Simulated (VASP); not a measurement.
# Rb (Fm-3m) in VASP: relaxation of cell and atoms with LDA

Aim: the relaxation of cell and atoms of Rb with LDA.

Program: VASP 6.6.1. These are calculated values, not measurements. Logs are shortened: lines on timing, memory, paths and dates and some standing lists are left out, and cuts for length are marked.

**1. The cell of the first run**

It takes space group Fm-3m (No. 225, cubic). The conventional cell has a = 6.768 Å, b = 6.768 Å, c = 6.768 Å, α = 90.00°, β = 90.00°, γ = 90.00°.

This isn't the form of Rb at room conditions, which is bcc.

**2. Relaxation of cell and atoms, LDA**

INCAR reads:

```
SYSTEM = Rb
ALGO = Normal
EDIFF = 1E-7
EDIFFG = -0.005
ENCUT = 500
GGA = CA
GGA_COMPAT = .False.
IBRION = 2
ISIF = 3
ISMEAR = -1
LASPH = .True.
LCHARG = .False.
LREAL = .False.
LWAVE = .False.
NELM = 120
NELMIN = 4
NSW = 60
PREC = Accurate
SIGMA = 0.08
```

KPOINTS reads:

```
k-points
0
Gamma
  10 10 10
  0 0 0
```

POSCAR reads:

```
Rb
1.0
    0.0000000000      3.3841098193      3.3841098193
    3.3841098193      0.0000000000      3.3841098193
    3.3841098193      3.3841098193      0.0000000000
Rb
1
Direct
    0.0000000000      0.0000000000      0.0000000000
```

Potentials or basis: VASP PAW LDA potentials, release 64 (Rb_sv).

Launch:

```console
$ cat potpaw_LDA.64/Rb_sv/POTCAR > POTCAR
$ mpirun -np 1 vasp_std > vasp.out
```

OUTCAR:

```text
SYSTEM = Rb
   EDIFF = 1E-7
   EDIFFG = -0.005
   ENCUT = 500
   GGA = CA
   IBRION = 2
   ISIF = 3
   ISMEAR = -1
   LASPH = .True.
   LREAL = .False.
   NELM = 120
   NELMIN = 4
   NSW = 60
   PREC = Accurate

 ion  position               nearest neighbor table
   1  0.000  0.000  0.000-

  LATTYP: Found a face centered cubic cell.
 ALAT       =     6.7682196386

  Lattice vectors:

 A1 = (   0.0000000000,   3.3841098193,   3.3841098193)
 A2 = (   3.3841098193,   0.0000000000,   3.3841098193)
 A3 = (   3.3841098193,   3.3841098193,   0.0000000000)

Analysis of symmetry for initial positions (statically):
=====================================================================
 Subroutine PRICEL returns:
 Original cell was already a primitive cell.

 Routine SETGRP: Setting up the symmetry group for a
 face centered cubic supercell.

 Subroutine GETGRP returns: Found 48 space group operations
 (whereof 48 operations were pure point group operations)
 out of a pool of 48 trial point group operations.

The static configuration has the point symmetry O_h .

Analysis of symmetry for dynamics (positions and initial velocities):
=====================================================================
 Subroutine PRICEL returns:
 Original cell was already a primitive cell.

 Routine SETGRP: Setting up the symmetry group for a
 face centered cubic supercell.

 Subroutine GETGRP returns: Found 48 space group operations
 (whereof 48 operations were pure point group operations)
 out of a pool of 48 trial point group operations.

The dynamic configuration has the point symmetry O_h .

 Subroutine INISYM returns: Found 48 space group operations
 (whereof 48 operations are pure point group operations),
 and found     1 'primitive' translations

----------------------------------------------------------------------------------------

                                     Primitive cell

  volume of cell :      77.5110

  direct lattice vectors                    reciprocal lattice vectors
     0.000000000  3.384109819  3.384109819    -0.147749342  0.147749342  0.147749342
     3.384109819  0.000000000  3.384109819     0.147749342 -0.147749342  0.147749342
     3.384109819  3.384109819  0.000000000     0.147749342  0.147749342 -0.147749342

  length of vectors
     4.785854003  4.785854003  4.785854003     0.255909368  0.255909368  0.255909368

  position of ions in fractional coordinates (direct lattice)
     0.000000000  0.000000000  0.000000000

  ion indices of the primitive-cell ions
   primitive index   ion index
                 1           1

----------------------------------------------------------------------------------------

 KPOINTS: k-points

Automatic generation of k-mesh.
 Grid dimensions read from file:
 generate k-points for:   10   10   10

 Generating k-lattice:

  Cartesian coordinates                     Fractional coordinates (reciprocal lattice)
    -0.014774934  0.014774934  0.014774934     0.100000000  0.000000000  0.000000000
     0.014774934 -0.014774934  0.014774934     0.000000000  0.100000000  0.000000000
     0.014774934  0.014774934 -0.014774934     0.000000000  0.000000000  0.100000000

  Length of vectors
     0.025590937  0.025590937  0.025590937

  Shift w.r.t. Gamma in fractional coordinates (k-lattice)
     0.000000000  0.000000000  0.000000000

 Subroutine IBZKPT returns following result:
 ===========================================

 Found     47 irreducible k-points:

 Following reciprocal coordinates:
            Coordinates               Weight
  0.000000  0.000000  0.000000      1.000000
  0.100000  0.000000  0.000000      8.000000
  0.200000  0.000000  0.000000      8.000000
  0.300000  0.000000  0.000000      8.000000
  0.400000  0.000000  0.000000      8.000000
  0.500000  0.000000  0.000000      4.000000
[... 16 lines left out ...]
  0.300000  0.300000  0.000000      6.000000
  0.400000  0.300000  0.000000     24.000000
 [... further k-points ...]
   k-points           NKPTS =     47   k-points in BZ     NKDIM =     47   number of bands    NBANDS=      8
   number of dos      NEDOS =    301   number of ions     NIONS =      1
   total plane-waves  NPLWV =  46656
   dimension x,y,z NGX =    36 NGY =   36 NGZ =   36
   dimension x,y,z NGXF=    72 NGYF=   72 NGZF=   72
   ions per type =               1
   NGX,Y,Z   is equivalent  to a cutoff of  12.51, 12.51, 12.51 a.u.
   NGXF,Y,Z  is equivalent  to a cutoff of  25.01, 25.01, 25.01 a.u.
 SYSTEM =  Rb
   PREC   = accura    normal or accurate (medium, high low for compatibility)
   ISTART =      0    job   : 0-new  1-cont  2-samecut
   ICHARG =      2    charge: 1-file 2-atom 10-const
   ISPIN  =      1    spin polarized calculation?
   LNONCOLLINEAR =      F non collinear calculations
   LSORBIT =      F    spin-orbit coupling
   LASPH  =      T    aspherical Exc in radial PAW
   ENCUT  =  500.0 eV  36.75 Ry    6.06 a.u.   8.73  8.73  8.73*2*pi/ulx,y,z
   NELM   =    120;   NELMIN=  4; NELMDL= -5     # of ELM steps
   EDIFF  = 0.1E-06   stopping-criterion for ELM
   LREAL  =      F    real-space projection
   EDIFFG = -.5E-02   stopping-criterion for IOM
   NSW    =     60    number of steps for IOM
   IBRION =      2    ionic relax: 0-MD 1-quasi-New 2-CG
   NFREE  =      1    steps in history (QN), initial steepest desc. (CG)
   ISIF   =      3    stress and relaxation
   ISYM   =      2    0-nonsym 1-usesym 2-fastsym
   POTIM  = 0.5000    time-step for ionic-motion
   TEBEG  =    0.0;   TEEND  =   0.0 temperature during run
   PSTRESS=    0.0 pullay stress
   NELECT =       9.0000    total number of electrons
   NUPDOWN=      -1.0000    fix difference up-down
   EMIN   =  10.00;   EMAX   =-10.00  energy-range for DOS
   EFERMI =   0.00;   METHOD = LEGACY
   ISMEAR =    -1;   SIGMA  =   0.08  broadening in eV -4-tet -1-fermi 0-gaus
   EFERMI_NEDOS =   21; number of points for ismear=-14 and -15
   IALGO  =     38    algorithm
   IMIX   =      4    mixing-type and parameters
     AMIX     =   0.40;   BMIX     =  1.00
     AMIX_MAG =   1.60;   BMIX_MAG =  1.00
  volume/ion in A,a.u.               =      77.51       523.07
  Fermi-wavevector in a.u.,A,eV,Ry     =   0.798671  1.509269  8.678820  0.637875
  Thomas-Fermi vector in A             =   1.905627
   LORBIT       =      0    0 simple, 1 ext, 2 COOP (PROOUT), +10 PAW based schemes
   GGA     = CA    functional components
   LHFCALC =     F    Hartree Fock is set to
   AEXX    =    0.0000 exact exchange contribution
   IVDW    =     0    specifies the selected vdW correction
   LEPSILON=     F    determine dielectric tensor
   LRPA    =     F    only Hartree local field effects (RPA)
 conjugate gradient relaxation of ions
 non-spin polarized calculation
  energy-cutoff  :      500.00
  volume of cell :       77.51
 maximum number of plane-waves:      1989
   NGX = 17   NGY = 17   NGZ = 17

--------------------------------------- Ionic step        1  -------------------------------------------

 number of electron       9.0000000 magnetization

 Free energy of the ion-electron system (eV)
  ---------------------------------------------------
  ext. energy  EPLUGINS =         0.00000000
  ---------------------------------------------------
  free energy    TOTEN  =        -1.07006042 eV

  energy without entropy =       -1.05087751  energy(sigma->0) =       -1.06046896

------------------------ aborting loop because EDIFF is reached ----------------------------------------

  FORCE on cell =-STRESS in cart. coord.  units (eV):
  Direction    XX          YY          ZZ          XY          YZ          ZX
  --------------------------------------------------------------------------------------
  -------------------------------------------------------------------------------------
  Total        0.0087588      0.0087588      0.0087588      0.0000000     -0.0000000     -0.0000000
  in kB        0.1810466      0.1810466      0.1810466      0.0000000     -0.0000000     -0.0000000
  external PRESSURE =       0.1810466 kB  Pullay stress =       0.0000000 kB

 VOLUME and BASIS-vectors are now :
 -----------------------------------------------------------------------------
  energy-cutoff  :      500.00
  volume of cell :       77.51
      direct lattice vectors                 reciprocal lattice vectors
     0.000000000  3.384109819  3.384109819    -0.147749342  0.147749342  0.147749342
     3.384109819  0.000000000  3.384109819     0.147749342 -0.147749342  0.147749342
     3.384109819  3.384109819  0.000000000     0.147749342  0.147749342 -0.147749342
[... 36 lines left out ...]
 POSITION                                       TOTAL-FORCE (eV/Angst)
 -----------------------------------------------------------------------------------
      0.00000      0.00000      0.00000         0.000000      0.000000      0.000000
 -----------------------------------------------------------------------------------
    total drift:                               -0.000000      0.000000      0.000000

  FREE ENERGIE OF THE ION-ELECTRON SYSTEM (eV)
  ---------------------------------------------------
  free  energy   TOTEN  =        -1.0700702649 eV

  energy  without entropy=       -1.0508878094  energy(sigma->0) =       -1.06047904

--------------------------------------- Ionic step        3  -------------------------------------------

 number of electron       9.0000000 magnetization

 Free energy of the ion-electron system (eV)
  ---------------------------------------------------
  ext. energy  EPLUGINS =         0.00000000
  ---------------------------------------------------
  free energy    TOTEN  =        -1.07008296 eV

  energy without entropy =       -1.05090198  energy(sigma->0) =       -1.06049247

 E-fermi :   0.1317     XC(G=0):  -6.0874

 val. band max:        0.1284717054   @ k =   0.5000   0.3000   0.1000
 cond. band min:       0.2029040190   @ k =   0.4000   0.4000   0.0000
 fundamental gap:      0.0744323136
 Fermi energy:         0.1316549826

 k-point     1 :       0.0000    0.0000    0.0000
  band No.  band energies     occupation
      1     -28.5621      2.00000
      2     -12.6430      2.00000
      3     -12.6430      2.00000
      4     -12.6430      2.00000
      5      -2.0469      2.00000
      6       3.7906      0.00000
      7       3.7906      0.00000
      8       3.7906      0.00000

 k-point     2 :       0.1000    0.0000    0.0000
  band No.  band energies     occupation
      1     -28.5613      2.00000
      2     -12.6595      2.00000
      3     -12.6452      2.00000
      4     -12.6452      2.00000
      5      -1.9169      2.00000
      6       3.4840      0.00000
      7       3.8481      0.00000
      8       3.8481      0.00000
[... 221 lines left out ...]
 k-point    23 :       0.3000    0.3000    0.0000
  band No.  band energies     occupation
      1     -28.5548      2.00000
      2     -12.7480      2.00000
      3     -12.6822      2.00000
      4     -12.6822      2.00000
      5      -0.6326      1.99986
      6       2.3226      0.00000
      7       2.8727      0.00000
      8       4.3761      0.00000

 k-point    24 :       0.4000    0.3000    0.0000
  band No.  band energies     occupation
      1     -28.5532      2.00000
      2     -12.7698      2.00000
      3     -12.6941      2.00000
      4     -12.6889      2.00000
      5      -0.1396      1.93483
      6       2.0794      0.00000
      7       2.4777      0.00000
      8       4.4685      0.00000

 [... further k-points ...]

------------------------ aborting loop because EDIFF is reached ----------------------------------------

  FORCE on cell =-STRESS in cart. coord.  units (eV):
  Direction    XX          YY          ZZ          XY          YZ          ZX
  --------------------------------------------------------------------------------------
  -------------------------------------------------------------------------------------
  Total       -0.0001913     -0.0001913     -0.0001913     -0.0000000     -0.0000000     -0.0000000
  in kB       -0.0039338     -0.0039338     -0.0039338     -0.0000000     -0.0000000     -0.0000000
  external PRESSURE =      -0.0039338 kB  Pullay stress =       0.0000000 kB

 VOLUME and BASIS-vectors are now :
 -----------------------------------------------------------------------------
  energy-cutoff  :      500.00
  volume of cell :       77.90
      direct lattice vectors                 reciprocal lattice vectors
    -0.000000000  3.389829592  3.389829592    -0.147500040  0.147500040  0.147500040
     3.389829592 -0.000000000  3.389829592     0.147500040 -0.147500040  0.147500040
     3.389829592  3.389829592 -0.000000000     0.147500040  0.147500040 -0.147500040

 POSITION                                       TOTAL-FORCE (eV/Angst)
 -----------------------------------------------------------------------------------
      0.00000      0.00000      0.00000         0.000000      0.000000      0.000000
 -----------------------------------------------------------------------------------
    total drift:                               -0.000000      0.000000      0.000000

  FREE ENERGIE OF THE ION-ELECTRON SYSTEM (eV)
  ---------------------------------------------------
  free  energy   TOTEN  =        -1.0700829550 eV

  energy  without entropy=       -1.0509019834  energy(sigma->0) =       -1.06049247

 reached required accuracy - stopping structural energy minimisation
```

It took 83 s on 1 thread of Intel Xeon 8481C, shared host; peak memory 0.18 GiB.

What came out:

```
Free energy                           : -1.0701 eV
Relaxed volume                        : 77.90 Å³/atom
Relaxed cell                          : a = 4.794 Å, b = 4.794 Å, c = 4.794 Å, α = 60.00°, β = 60.00°, γ = 60.00°
Space group after relaxing (to 0.1 Å) : Fm-3m (No. 225)
Energy gained by relaxing             : 0.0 meV/atom
Ionic steps                           : 3
Pressure after relaxing               : 0.0 GPa
Band gap on the k mesh                : zero (an odd number of electrons rules out a gap without spin polarisation)
```

Final structure:
```xyz
1
Lattice="0.0000 3.3898 3.3898 3.3898 0.0000 3.3898 3.3898 3.3898 0.0000" Properties=species:S:1:pos:R:3 pbc="T T T"
Rb    0.0000    0.0000    0.0000
```

The gap in the log of VASP goes by the Fermi energy; the results here count the filled bands.